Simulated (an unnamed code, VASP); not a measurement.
## SnW in VASP and in the unnamed code

```xyz
2
Lattice="0.0000 2.9766 2.9766 2.9766 0.0000 2.9766 2.9766 2.9766 0.0000" Properties=species:S:1:pos:R:3 pbc="T T T"
Sn    2.9766    2.9766    2.9766
W     0.0000    0.0000    0.0000
```

Change from the starting cell: species swapped into the PrBi type (Fm-3m, No. 225).

Alike in both runs: task relaxation of cell and atoms; functional PBE; k mesh 6 × 6 × 6; occupations gaussian, width 0.1 eV; no spin polarisation.

|  | VASP | unnamed code |
| --- | --- | --- |
| version | VASP 6.6.1 | unnamed code |
| potentials or method | VASP PAW PBE potentials, release 64 (Sn_d, W_sv), cutoff 600 eV | scalar-relativistic, plane waves, PAW |
| valence electrons in the cell | 28 | 28 |

```csv
,VASP,unnamed code,unnamed code less VASP
"gap on the k mesh at the Fermi level, each at its own relaxed structure (eV)",none,none,-
relaxed volume (Å³/atom),21.25,21.27,+0.021
relaxed cell length with the largest relative difference (Å),3.917,3.918,+0.0013
```

A gap of «none» marks a metal or a gap that the smearing closes.

Spin-orbit coupling is off throughout. Noted on VASP's run: the volume moved by over 15 %.

Time and hardware:

|  | VASP | unnamed code |
| --- | --- | --- |
| wall time | not given | 5.3 s |
| run on | 1 core | 1 thread |
| processor | Intel Xeon Platinum 8259CL (Skylake/Cascade Lake) | Arm Neoverse V2 |
| launch command | `mpirun -np 1 vasp_std > vasp.out` | `dft run input.yaml --threads 1 --pin off --max-ram 2560MiB --backend cpu --events-out ev --progress --plain --runs-dir out` |

Each time is that of a single run on a shared host, so it is rough. The unnamed code's time covers its whole relaxation, of 6 steps. The unnamed code was a development build. These times show the scale of the cost.
